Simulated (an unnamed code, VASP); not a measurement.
One calculation of Zr2SiC2, two programs

```
CELL_PARAMETERS angstrom
-1.55248 2.73158 3.62384
1.55248 -2.73158 3.62384
1.55248 2.73158 -3.62384
ATOMIC_POSITIONS crystal
Zr 0.30477 0.80477 0.50000
Zr 0.69523 0.19523 0.50000
Si 0.00000 0.00000 0.00000
C 0.74489 0.50000 0.24489
C 0.25511 0.50000 0.75511
```

Change from the starting cell: species swapped into the Dy2GaNi2 type (Immm, No. 71).

Alike in both runs: task single point; functional PBE; k mesh 6 × 6 × 6; occupations gaussian, width 0.1 eV; collinear spin.

```csv
,VASP,unnamed code
version,VASP 6.6.1,unnamed code
potentials or method,"VASP PAW PBE potentials, release 64 (Zr_sv, Si, C)","scalar-relativistic, plane waves, PAW"
plane-wave cutoff (eV),520,420
valence electrons in the cell,36,36
```

```tsv
	VASP	unnamed code	unnamed code less VASP
gap on the k mesh at the Fermi level (eV)	none	none	-
pressure (GPa)	0.2	0.1	-0.13
traceless stress, the component that is largest in VASP (GPa)	-0.05	-0.05	-0.004
rms of the force components (eV/Å)	0.007	0.004	-0.0035
net moment per atom (μB)	0.00	0.00	0.000
```

Atom by atom the forces differ by 0.003 eV/Å (rms over components). A gap of «none» marks a metal or a gap that the smearing closes. The unnamed code's warnings: seeded moment not kept.

The k mesh is coarse, so the values compare programs but aren't converged.

Time and hardware:

- unnamed code: 14 s of wall time on 1 thread of an Arm Neoverse V2, started by `dft run input.yaml --threads 1 --pin off --max-ram 2560MiB --backend cpu --events-out ev --progress --plain --runs-dir out`.

Each time is that of a single run on a shared host, so it is rough. A time includes anything else that the run computed. The unnamed code was a development build.
